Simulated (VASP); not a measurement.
InAs, 2 atoms in the cell. The structure is cubic, space group F-43m (No. 216). The conventional cell has a = 6.109 Å, b = 6.109 Å, c = 6.109 Å, α = 90.00°, β = 90.00°, γ = 90.00°. In (site symmetry -43m) has 4 As at 2.65 Å within 3.5 Å. Within 3.5 Å of As (site symmetry -43m) lie 4 In at 2.65 Å. 

```yaml
Program: VASP 6.6.1
Task: single point
Functional: PBE-based screened hybrid with 15 % exact exchange
Potentials_or_basis: VASP PAW PBE potentials, release 64 (In_d, As)
Cutoff: 520 eV
k_mesh: 4 × 4 × 4
Occupations: fermi-dirac, width 0.02 eV
Spin: no spin polarisation
Dipole_correction: no
Grid_for_exact_exchange_PRECFOCK: Normal
Share_of_exact_exchange: 0.15
Further_INCAR_settings: ALGO = Normal; EDIFF = 1e-07; NBANDS = 16
Screening_parameter: 0.3 1/Å
```

Potentials or basis: VASP PAW PBE potentials, release 64 (In_d, As).

Command:

```sh
$ cat potpaw_PBE.64/In_d/POTCAR potpaw_PBE.64/As/POTCAR > POTCAR
$ cp INCAR.step1 INCAR
$ mpirun -np 1 vasp_std > vasp.out
$ cp INCAR.step2 INCAR
$ mpirun -np 1 vasp_std > vasp.out
```

Hardware: 1 thread of Intel(R) Xeon(R) Platinum 8488C (Sapphire Rapids) (shared host).

**Question.** How long does it take, and how much memory?

**Answer.** Wall time 7.7 min on 1 thread of Intel(R) Xeon(R) Platinum 8488C (Sapphire Rapids), with other jobs on the host, peak memory 0.29 GiB. Counts: k points 8.
